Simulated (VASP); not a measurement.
# BN (P4_2/mnm) in VASP: a series of runs

The runs below take BN through single point, with PBEsol.

Everything below comes from runs of VASP 6.6.1. Logs are shortened: lines on timing, memory, paths and dates and some standing lists are left out, and cuts for length are marked.

## Step 1: The cell of the first run

It takes space group P4_2/mnm (No. 136, tetragonal). The conventional cell has a = 4.398 Å, b = 4.398 Å, c = 2.386 Å, α = 90.00°, β = 90.00°, γ = 90.00°. Within 2.0 Å of B (site symmetry m2m) lie 4 N at 1.47 to 1.59 Å. Within 2.0 Å of N (site symmetry m2m) lie 4 B at 1.47 to 1.59 Å.

## Step 2: Single point, PBEsol

File INCAR:

```
SYSTEM = BN
  PREC = Accurate
  ENCUT = 520
  EDIFF = 1E-7
  ISMEAR = 0
  SIGMA = 0.05
  LREAL = .False.
  LASPH = .True.
  NELM = 100
  ALGO = Normal
  ISIF = 2
  LWAVE = .False.
  LCHARG = .False.
  GGA = PS
  NBANDS = 26
```

File KPOINTS:

```
Automatic mesh
0
Gamma
  6 6 10
  0 0 0
```

File POSCAR:

```
BN
1.0
    4.3982250342      0.0000000000      0.0000000000
    0.0000000000      4.3982250342      0.0000000000
    0.0000000000      0.0000000000      2.3858000000
B N
4 4
Direct
    0.1741337327      0.8258662673      0.5000000000
    0.3258662673      0.3258662673      0.0000000000
    0.6741337327      0.6741337327      0.0000000000
    0.8258662673      0.1741337327      0.5000000000
    0.8123909516      0.8123909516      0.5000000000
    0.3123909516      0.6876090484      0.0000000000
    0.6876090484      0.3123909516      0.0000000000
    0.1876090484      0.1876090484      0.5000000000
```

Potentials or basis: VASP PAW PBE potentials, release 64 (B, N).

Command:

```bash
$ cat potpaw_PBE.64/B/POTCAR potpaw_PBE.64/N/POTCAR > POTCAR
$ mpirun -np 1 vasp_std > vasp.out
```

OUTCAR:

```text
SYSTEM = BN
   PREC = Accurate
   ENCUT = 520
   EDIFF = 1E-7
   ISMEAR = 0
   LREAL = .False.
   LASPH = .True.
   NELM = 100
   ISIF = 2
   GGA = PS

 ion  position               nearest neighbor table
   1  0.174  0.826  0.500-   6 1.47   6 1.47   8 1.59   5 1.59   4 2.17
   2  0.326  0.326  0.000-   8 1.47   8 1.47   6 1.59   7 1.59   3 2.17
   3  0.674  0.674  0.000-   5 1.47   5 1.47   7 1.59   6 1.59   2 2.17
   4  0.826  0.174  0.500-   7 1.47   7 1.47   8 1.59   5 1.59   1 2.17
   5  0.812  0.812  0.500-   3 1.47   3 1.47   4 1.59   1 1.59
   6  0.312  0.688  0.000-   1 1.47   1 1.47   3 1.59   2 1.59
   7  0.688  0.312  0.000-   4 1.47   4 1.47   2 1.59   3 1.59
   8  0.188  0.188  0.500-   2 1.47   2 1.47   4 1.59   1 1.59

  LATTYP: Found a simple tetragonal cell.
 ALAT       =     4.3982250342
 C/A-ratio  =     0.5424460962

  Lattice vectors:

 A1 = (   4.3982250342,   0.0000000000,   0.0000000000)
 A2 = (   0.0000000000,   4.3982250342,   0.0000000000)
 A3 = (   0.0000000000,   0.0000000000,   2.3858000000)

Analysis of symmetry for initial positions (statically):
=====================================================================
 Subroutine PRICEL returns:
 Original cell was already a primitive cell.

 Routine SETGRP: Setting up the symmetry group for a
 simple tetragonal supercell.

 Subroutine GETGRP returns: Found 16 space group operations
 (whereof  8 operations were pure point group operations)
 out of a pool of 16 trial point group operations.

The static configuration has the point symmetry D_2h.
 The point group associated with its full space group is D_4h.

Analysis of symmetry for dynamics (positions and initial velocities):
=====================================================================
 Subroutine PRICEL returns:
 Original cell was already a primitive cell.

 Routine SETGRP: Setting up the symmetry group for a
 simple tetragonal supercell.

 Subroutine GETGRP returns: Found 16 space group operations
 (whereof  8 operations were pure point group operations)
 out of a pool of 16 trial point group operations.

The dynamic configuration has the point symmetry D_2h.
 The point group associated with its full space group is D_4h.

 Subroutine INISYM returns: Found 16 space group operations
 (whereof  8 operations are pure point group operations),
 and found     1 'primitive' translations

----------------------------------------------------------------------------------------

                                     Primitive cell

  volume of cell :      46.1518

  direct lattice vectors                    reciprocal lattice vectors
     4.398225034  0.000000000  0.000000000     0.227364446  0.000000000  0.000000000
     0.000000000  4.398225034  0.000000000     0.000000000  0.227364446  0.000000000
     0.000000000  0.000000000  2.385800000     0.000000000  0.000000000  0.419146617

  length of vectors
     4.398225034  4.398225034  2.385800000     0.227364446  0.227364446  0.419146617

  position of ions in fractional coordinates (direct lattice)
     0.174133733  0.825866267  0.500000000
     0.325866267  0.325866267  0.000000000
     0.674133733  0.674133733  0.000000000
     0.825866267  0.174133733  0.500000000
     0.812390952  0.812390952  0.500000000
     0.312390952  0.687609048  0.000000000
     0.687609048  0.312390952  0.000000000
     0.187609048  0.187609048  0.500000000

  ion indices of the primitive-cell ions
   primitive index   ion index
                 1           1
                 2           2
                 3           3
                 4           4
                 5           5
                 6           6
                 7           7
                 8           8

----------------------------------------------------------------------------------------

 KPOINTS: Automatic mesh

Automatic generation of k-mesh.
 Grid dimensions read from file:
 generate k-points for:    6    6   10

 Generating k-lattice:

  Cartesian coordinates                     Fractional coordinates (reciprocal lattice)
     0.037894074  0.000000000  0.000000000     0.166666667  0.000000000  0.000000000
     0.000000000  0.037894074  0.000000000     0.000000000  0.166666667  0.000000000
     0.000000000  0.000000000  0.041914662     0.000000000  0.000000000  0.100000000

  Length of vectors
     0.037894074  0.037894074  0.041914662

  Shift w.r.t. Gamma in fractional coordinates (k-lattice)
     0.000000000  0.000000000  0.000000000

 Subroutine IBZKPT returns following result:
 ===========================================

 Found     60 irreducible k-points:

 Following reciprocal coordinates:
            Coordinates               Weight
  0.000000  0.000000  0.000000      1.000000
  0.166667  0.000000  0.000000      4.000000
  0.333333  0.000000  0.000000      4.000000
  0.500000  0.000000  0.000000      2.000000
  0.166667  0.166667  0.000000      4.000000
  0.333333  0.166667  0.000000      8.000000
[... 16 lines left out ...]
  0.333333  0.000000  0.200000      8.000000
  0.500000  0.000000  0.200000      4.000000
 [... further k-points ...]
   k-points           NKPTS =     60   k-points in BZ     NKDIM =     60   number of bands    NBANDS=     26
   number of dos      NEDOS =    301   number of ions     NIONS =      8
   total plane-waves  NPLWV =  23328
   dimension x,y,z NGX =    36 NGY =   36 NGZ =   18
   dimension x,y,z NGXF=    72 NGYF=   72 NGZF=   36
   ions per type =               4   4
   NGX,Y,Z   is equivalent  to a cutoff of  13.61, 13.61, 12.54 a.u.
   NGXF,Y,Z  is equivalent  to a cutoff of  27.21, 27.21, 25.09 a.u.
 SYSTEM =  BN
   PREC   = accura    normal or accurate (medium, high low for compatibility)
   ISTART =      0    job   : 0-new  1-cont  2-samecut
   ICHARG =      2    charge: 1-file 2-atom 10-const
   ISPIN  =      1    spin polarized calculation?
   LNONCOLLINEAR =      F non collinear calculations
   LSORBIT =      F    spin-orbit coupling
   LASPH  =      T    aspherical Exc in radial PAW
   ENCUT  =  520.0 eV  38.22 Ry    6.18 a.u.   8.18  8.18  4.44*2*pi/ulx,y,z
   NELM   =    100;   NELMIN=  2; NELMDL= -5     # of ELM steps
   EDIFF  = 0.1E-06   stopping-criterion for ELM
   LREAL  =      F    real-space projection
   EDIFFG = 0.1E-05   stopping-criterion for IOM
   NSW    =      0    number of steps for IOM
   IBRION =     -1    ionic relax: 0-MD 1-quasi-New 2-CG
   NFREE  =      0    steps in history (QN), initial steepest desc. (CG)
   ISIF   =      2    stress and relaxation
   ISYM   =      2    0-nonsym 1-usesym 2-fastsym
   POTIM  = 0.5000    time-step for ionic-motion
   TEBEG  =    0.0;   TEEND  =   0.0 temperature during run
   PSTRESS=    0.0 pullay stress
   NELECT =      32.0000    total number of electrons
   NUPDOWN=      -1.0000    fix difference up-down
   EMIN   =  10.00;   EMAX   =-10.00  energy-range for DOS
   EFERMI =   0.00;   METHOD = LEGACY
   ISMEAR =     0;   SIGMA  =   0.05  broadening in eV -4-tet -1-fermi 0-gaus
   EFERMI_NEDOS =   21; number of points for ismear=-14 and -15
   IALGO  =     38    algorithm
   IMIX   =      4    mixing-type and parameters
     AMIX     =   0.40;   BMIX     =  1.00
     AMIX_MAG =   1.60;   BMIX_MAG =  1.00
  volume/ion in A,a.u.               =       5.77        38.93
  Fermi-wavevector in a.u.,A,eV,Ry     =   1.448978  2.738172 28.565946  2.099538
  Thomas-Fermi vector in A             =   2.566757
   LORBIT       =      0    0 simple, 1 ext, 2 COOP (PROOUT), +10 PAW based schemes
   GGA     = PS    functional components
   LHFCALC =     F    Hartree Fock is set to
   AEXX    =    0.0000 exact exchange contribution
   IVDW    =     0    specifies the selected vdW correction
   LEPSILON=     F    determine dielectric tensor
   LRPA    =     F    only Hartree local field effects (RPA)
 non-spin polarized calculation
 Gauss-broadening in eV      SIGMA  =   0.05
  energy-cutoff  :      520.00
  volume of cell :       46.15
 maximum number of plane-waves:      1276
 NGX is ok and might be reduce to    36

 number of electron      32.0000001 magnetization

 Free energy of the ion-electron system (eV)
  ---------------------------------------------------
  ext. energy  EPLUGINS =         0.00000000
  ---------------------------------------------------
  free energy    TOTEN  =       -71.82816015 eV

  energy without entropy =      -71.82816015  energy(sigma->0) =      -71.82816015

 E-fermi :   7.8410     XC(G=0): -13.0195

 val. band max:        7.6199973892   @ k =   0.0000   0.0000   0.0000
 cond. band min:      12.1301887265   @ k =   0.0000   0.0000   0.3000
 fundamental gap:      4.5101913373
 Fermi energy:         7.8410029477

 k-point     1 :       0.0000    0.0000    0.0000
  band No.  band energies     occupation
      1     -13.1943      2.00000
      2      -9.1504      2.00000
      3      -9.1504      2.00000
      4      -8.6826      2.00000
      5      -3.0853      2.00000
      6      -2.3286      2.00000
[... 18 lines left out ...]
     25      20.1103      0.00000
     26      21.8064      0.00000

 k-point     2 :       0.1667    0.0000    0.0000
  band No.  band energies     occupation
      1     -13.0477      2.00000
      2      -9.9450      2.00000
      3      -9.0526      2.00000
      4      -8.2422      2.00000
      5      -3.2417      2.00000
      6      -1.8738      2.00000
[... 18 lines left out ...]
     25      20.1719      0.00000
     26      21.3864      0.00000

 k-point     3 :       0.3333    0.0000    0.0000
  band No.  band energies     occupation
      1     -12.6138      2.00000
      2     -10.9889      2.00000
      3      -8.7811      2.00000
      4      -8.1450      2.00000
      5      -3.2910      2.00000
      6      -2.0140      2.00000
[... 572 lines left out ...]
 k-point    23 :       0.3333    0.0000    0.2000
  band No.  band energies     occupation
      1     -11.8942      2.00000
      2     -10.3209      2.00000
      3      -8.2273      2.00000
      4      -7.6742      2.00000
      5      -2.7186      2.00000
      6      -1.4576      2.00000
[... 18 lines left out ...]
     25      20.8328      0.00000
     26      21.6784      0.00000

 k-point    24 :       0.5000    0.0000    0.2000
  band No.  band energies     occupation
      1     -11.2125      2.00000
      2     -11.2125      2.00000
      3      -7.9061      2.00000
      4      -7.9061      2.00000
      5      -2.2619      2.00000
      6      -2.2619      2.00000
[... 18 lines left out ...]
     25      21.0003      0.00000
     26      21.0003      0.00000

 [... further k-points ...]

------------------------ aborting loop because EDIFF is reached ----------------------------------------

  FORCE on cell =-STRESS in cart. coord.  units (eV):
  Direction    XX          YY          ZZ          XY          YZ          ZX
  --------------------------------------------------------------------------------------
  -------------------------------------------------------------------------------------
  Total        2.2060315      2.2060315     21.5167474      0.0000000      0.0000000      0.0000000
  in kB       76.5831732     76.5831732    746.9616030      0.0000000      0.0000000      0.0000000
  external PRESSURE =     300.0426498 kB  Pullay stress =       0.0000000 kB

 VOLUME and BASIS-vectors are now :
 -----------------------------------------------------------------------------
  energy-cutoff  :      520.00
  volume of cell :       46.15
      direct lattice vectors                 reciprocal lattice vectors
     4.398225034  0.000000000  0.000000000     0.227364446  0.000000000  0.000000000
     0.000000000  4.398225034  0.000000000     0.000000000  0.227364446  0.000000000
     0.000000000  0.000000000  2.385800000     0.000000000  0.000000000  0.419146617

 POSITION                                       TOTAL-FORCE (eV/Angst)
 -----------------------------------------------------------------------------------
      0.76588      3.63235      1.19290        -0.337523      0.337523      0.000000
      1.43323      1.43323      0.00000         0.337523      0.337523      0.000000
      2.96499      2.96499      0.00000        -0.337523     -0.337523      0.000000
      3.63235      0.76588      1.19290         0.337523     -0.337523      0.000000
      3.57308      3.57308      1.19290         0.491897      0.491897      0.000000
      1.37397      3.02426      0.00000         0.491897     -0.491897      0.000000
      3.02426      1.37397      0.00000        -0.491897      0.491897      0.000000
      0.82515      0.82515      1.19290        -0.491897     -0.491897     -0.000000
 -----------------------------------------------------------------------------------
    total drift:                                0.000000      0.000000      0.000000

  FREE ENERGIE OF THE ION-ELECTRON SYSTEM (eV)
  ---------------------------------------------------
  free  energy   TOTEN  =       -71.8281601541 eV

  energy  without entropy=      -71.8281601541  energy(sigma->0) =      -71.82816015
```

It took 62 s on 1 thread of Intel Xeon Platinum 8375C at 2.90GHz (Ice Lake), shared host; peak memory 0.19 GiB.

Results:

| Item | Value |
| --- | --- |
| Free energy | -71.8282 eV |
| Pressure | 30.0 GPa |
| Largest force | 0.696 eV/Å |
| Band gap on the k mesh | 4.51 eV (least direct gap 5.87 eV) |

Forces on the atoms (eV/Å):
```
B   -0.338  0.338  0.000
B    0.338  0.338  0.000
B   -0.338 -0.338  0.000
B    0.338 -0.338  0.000
N    0.492  0.492  0.000
N    0.492 -0.492  0.000
N   -0.492  0.492  0.000
N   -0.492 -0.492  0.000
```

Caveat: the stress differs along the axes, from 8 to 75 GPa; the PAW data sets were made with another functional, which shifts forces and pressure a little. A k mesh can miss the band edges.

## Step 3: Single point, PBEsol

This run uses another cell than the first one, of 5.75 Å³/atom.

File INCAR:

```
  PREC = Accurate
  ENCUT = 520
  EDIFF = 1E-7
  ISMEAR = 0
  SIGMA = 0.05
  LREAL = F
  LASPH = T
  NELM = 80
  ALGO = Normal
  ISIF = 2
  LWAVE = F
  LCHARG = T
  GGA = PS
  LELF = T
  LVHAR = T
  NBANDS = 26
```

File KPOINTS:

```
Automatic mesh
0
Gamma
  6 6 10
```

POSCAR: that of step 2 with these lines changed.

```diff
@@ -2,5 +2,5 @@
 1.0
-    4.3982250342      0.0000000000      0.0000000000
-    0.0000000000      4.3982250342      0.0000000000
-    0.0000000000      0.0000000000      2.3858000000
+    4.4642000000      0.0000000000      0.0000000000
+    0.0000000000      4.4642000000      0.0000000000
+    0.0000000000      0.0000000000      2.3096000000
 B N
```

Potentials or basis: VASP PAW PBE potentials, release 64 (B, N).

Command:

```bash
$ cat potpaw_PBE.64/B/POTCAR potpaw_PBE.64/N/POTCAR > POTCAR
$ mpirun -np 1 vasp_std > vasp.out
```

Wall time 83 s (1 thread of Intel Xeon Platinum 8375C at 2.90GHz (Ice Lake), shared host); peak memory 0.18 GiB.

It converged, with:

| Quantity | Value |
| --- | --- |
| Free energy | -70.9573 eV |
| Pressure | 36.2 GPa |
| Largest force | 1.269 eV/Å |
| Band gap on the k mesh | 4.14 eV (least direct gap 5.71 eV) |

Forces in eV/Å, atoms in the order of the input:
```
B   -0.564  0.564  0.000
B    0.564  0.564  0.000
B   -0.564 -0.564  0.000
B    0.564 -0.564  0.000
N    0.897  0.897  0.000
N    0.897 -0.897  0.000
N   -0.897  0.897  0.000
N   -0.897 -0.897  0.000
```

Stress tensor (GPa, compression positive):
```
 -3.69   0.00   0.00
  0.00  -3.69   0.00
  0.00   0.00 116.09
```

Levels at points of the mesh, in eV from the valence-band top:
```
           k point  band 13  band 14  band 15  band 16  band 17  band 18  band 19  band 20
(0.00, 0.00, 0.00)    -0.66    -0.66    -0.23     0.00     6.85     6.85     7.70     7.94
(0.50, 0.00, 0.00)    -1.80    -1.80    -0.85    -0.85     6.86     6.86     8.48     8.48
(0.50, 0.50, 0.00)    -2.19    -2.19    -1.71    -1.71     6.84     6.84     9.89     9.89
(0.00, 0.00, 0.50)    -4.94    -4.94    -3.59    -3.59     6.00     6.00     9.77     9.77
(0.50, 0.00, 0.50)    -3.75    -3.75    -2.97    -2.97     6.53     6.53     8.29     8.29
(0.50, 0.50, 0.50)    -3.10    -3.10    -3.03    -3.03     5.97     5.97     6.45     6.45
```

Caveat: the stress differs along the axes, from -4 to 116 GPa; the PAW data sets were made with another functional, which shifts forces and pressure a little. A k mesh can miss the band edges.
